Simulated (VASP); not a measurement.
Input of a VASP 6.6.1 run:

File INCAR:

```
PREC = Accurate
ENCUT = 400
EDIFF = 1E-6
ISMEAR = -1
SIGMA = 0.01
LREAL = Auto
LASPH = T
NELM = 120
ALGO = Normal
ISIF = 2
LWAVE = F
LCHARG = F
GGA = PE
NELECT = 458.0
NBANDS = 262
GGA_COMPAT = F
```

File KPOINTS:

```
regular mesh
0
Gamma
  1 1 1
```

Contents of POSCAR:

```
TiMo17S35
1.0
    9.3669868000      0.0000000800      0.0000000000
   -4.6834934700      8.1120484800      0.0000000000
    0.0000000000      0.0000000000     12.0827026900
Mo S Ti
17 35 1
Direct
    0.2226162955      0.1113136817      0.2511779920
    0.0993719331      0.1975110228      0.7379019602
    0.2225349007      0.4445763596      0.2515603568
    0.0993566463      0.5684755217      0.7378720001
    0.2225951513      0.7779120154      0.2511770816
    0.1143150135      0.8904575717      0.7445884609
    0.5559937289      0.1113232937      0.2512900531
    0.4413185139      0.2236838166      0.7505546758
    0.5554804239      0.4441075475      0.2511984345
    0.5554707787      0.7779695808      0.2511976068
    0.4413041654      0.8842558057      0.7505444132
    0.8889243467      0.1111419552      0.2509774574
    0.7880885209      0.2273733868      0.7453410244
    0.8889119561      0.4444091943      0.2509777885
    0.7759824910      0.5492871436      0.7485447778
    0.8891592985      0.7778739173      0.2510926634
    0.7759838055      0.8932949496      0.7485517299
    0.2289226832      0.1096392587      0.6126781557
    0.1110228954      0.2219351864      0.3798199888
    0.2184982186      0.1082362839      0.8763785116
    0.1116370140      0.2227502702      0.1220497630
    0.1110161950      0.5556993406      0.3798179197
    0.2231310375      0.4448887345      0.8139755030
    0.1116292596      0.5554970489      0.1220506734
    0.2289169724      0.7859114744      0.6126574650
    0.1110828133      0.8888551405      0.3795519196
    0.2184867284      0.7768449607      0.8763665938
    0.1116184799      0.8891230136      0.1222649467
    0.5555600017      0.1110942517      0.6236832266
    0.4446773456      0.2224345637      0.3798496179
    0.5609708331      0.1137895018      0.8747239149
    0.4446515530      0.2219730280      0.1222829890
    0.5495641947      0.4466570885      0.6244419973
    0.4449181248      0.5557614671      0.3799836939
    0.5651061101      0.4388310750      0.8890485246
    0.4439285296      0.5552657847      0.1222340761
    0.5495699298      0.7695290495      0.6244484528
    0.4446781287      0.8888685740      0.3798343895
    0.5650836602      0.7928870212      0.8890400828
    0.4446525492      0.8893050852      0.1222966449
    0.8813318274      0.1046523491      0.6119381723
    0.7783763133      0.2224996488      0.3794846333
    0.8955643808      0.1144928967      0.8767033562
    0.7779425457      0.2222835505      0.1218865545
    0.8813194631      0.4432955422      0.6119063913
    0.7778097572      0.5556180968      0.3795424846
    0.8955907014      0.4477132918      0.8767030251
    0.7778730310      0.5554717713      0.1223812286
    0.8840057693      0.7753095836      0.6227736619
    0.7778168639      0.8888122347      0.3795294908
    0.8918521498      0.7792220355      0.8757246844
    0.7778801582      0.8890208134      0.1223935603
    0.4837198570      0.5751637176      0.7667666943
```

Potentials or basis: VASP PAW PBE potentials, release 64 (Mo_sv, S, Ti_sv).

Run with:

```console
$ cat potpaw_PBE.64/Mo_sv/POTCAR potpaw_PBE.64/S/POTCAR potpaw_PBE.64/Ti_sv/POTCAR > POTCAR
$ mpirun -np 1 vasp_gam > vasp.out
```

Task: What does it give for the largest force?

Result: 1.981 eV/Å.

Forces on the atoms (eV/Å):
```
Mo  -0.011  0.008 -0.010
Mo  -0.051  0.372  0.105
Mo   0.006  0.003 -0.001
Mo   0.298 -0.229  0.106
Mo   0.004 -0.011 -0.011
Mo  -0.028 -0.014 -0.173
Mo   0.011  0.002 -0.007
Mo   0.005  0.012 -0.058
Mo   0.000  0.008  0.001
Mo   0.007  0.000  0.001
Mo   0.016 -0.003 -0.058
Mo   0.000  0.001 -0.005
Mo  -0.035 -0.025 -0.026
Mo   0.005 -0.003 -0.005
Mo   0.037  0.000 -0.100
Mo  -0.011 -0.002 -0.005
Mo   0.016  0.035 -0.099
S   -0.095  0.016  0.100
S    0.002 -0.003 -0.021
S   -0.019 -0.035 -0.090
S   -0.001  0.007  0.001
S   -0.002  0.004 -0.020
S   -0.061 -0.036  1.980
S    0.006 -0.004  0.002
S   -0.033 -0.090  0.100
S    0.003  0.001 -0.018
S   -0.040  0.003 -0.091
S    0.001  0.000  0.007
S   -0.005 -0.002 -0.044
S   -0.006 -0.005 -0.021
S   -0.051 -0.029 -0.029
S    0.001  0.003  0.002
S    0.106 -0.045 -0.151
S    0.005  0.003 -0.019
S   -0.085  0.119 -0.201
S    0.001  0.001  0.005
S    0.014  0.113 -0.152
S   -0.006 -0.003 -0.019
S    0.062 -0.132 -0.201
S    0.003 -0.001  0.002
S    0.081  0.104  0.051
S    0.003  0.002 -0.018
S   -0.018 -0.106 -0.070
S    0.000  0.000  0.002
S    0.130  0.018  0.052
S    0.005  0.002 -0.017
S   -0.101  0.037 -0.070
S    0.002 -0.003  0.005
S   -0.010 -0.006 -0.091
S    0.005  0.003 -0.018
S   -0.026 -0.014 -0.113
S   -0.001  0.003  0.005
Ti  -0.140 -0.079 -0.494
```

Caveat: the k points lie up to 0.77 Å⁻¹ apart; the cell carries a net charge on a neutralising background, which shifts energy and pressure.

The PBE single point behind this (53 atoms in its input) took 12 min of wall time on one MPI rank of Intel Xeon 8259CL. The host was shared with other jobs.
